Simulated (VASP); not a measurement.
## H3Pt2: single point with PBE

H3Pt2:

```
H Pt
1.0
     5.06014    0.00000    0.00000
     0.00000    5.06014    0.00000
     0.00000    0.00000    5.06014
H Pt
6 4
Cartesian
  2.1321 0.0000 0.0000
  2.9281 0.0000 0.0000
  0.0000 2.1321 0.0000
  0.0000 2.9281 0.0000
  0.0000 0.0000 2.1321
  0.0000 0.0000 2.9281
  0.0000 2.5301 2.5301
  2.5301 0.0000 2.5301
  2.5301 2.5301 0.0000
  2.5301 2.5301 2.5301
```

The cell was generated, and may not be a known phase.

```json
{"Program": "VASP 6.6.1", "Task": "single point", "Functional": "PBE", "Potentials or basis": "VASP PAW PBE potentials, release 64 (H, Pt)", "Cutoff": "520 eV", "k mesh": "8 × 8 × 8", "Occupations": "gaussian, width 0.1 eV", "Spin": "no spin polarisation", "Dipole correction": "no", "Further INCAR settings": "ALGO = Normal; EDIFF = 1e-07; NBANDS = 34"}
```

* Pressure: -0.3 GPa
* Largest force: 0.010 eV/Å
* Band gap on the k mesh: zero (bands 23 and 24 overlap by 1.54 eV)

Forces in eV/Å, atoms in the order of the input:
```
H   -0.010  0.000  0.000
H    0.010  0.000  0.000
H    0.000 -0.010  0.000
H    0.000  0.010  0.000
H    0.000  0.000 -0.010
H    0.000  0.000  0.010
Pt   0.000  0.000  0.000
Pt   0.000  0.000  0.000
Pt   0.000  0.000  0.000
Pt   0.000  0.000  0.000
```

Levels at points of the mesh, in eV from the Fermi level:
```
           k point  band 20  band 21  band 22  band 23  band 24  band 25  band 26  band 27  band 28  band 29
(0.00, 0.00, 0.00)     0.28     0.28     0.70     0.70     0.75     1.03     1.03     1.03     5.58     5.58
(0.50, 0.00, 0.00)    -0.11    -0.11     0.06     0.28     0.37     1.08     2.94     2.94     3.92     4.43
(0.50, 0.50, 0.00)    -0.99    -0.67    -0.67    -0.11    -0.11     0.79     0.79     3.41     5.35     5.83
(0.50, 0.50, 0.50)    -1.05    -1.05    -0.84    -0.84    -0.84     0.24     0.24     0.24     3.45     7.11
```

It took 2.7 min on 1 thread of Intel(R) Xeon(R) Platinum 8259CL CPU @ 2.50GHz (Skylake/Cascade Lake), with other jobs on the host, peak memory 0.31 GiB.

Caveat: spin-orbit coupling is left out, which moves the levels of the heavy elements.
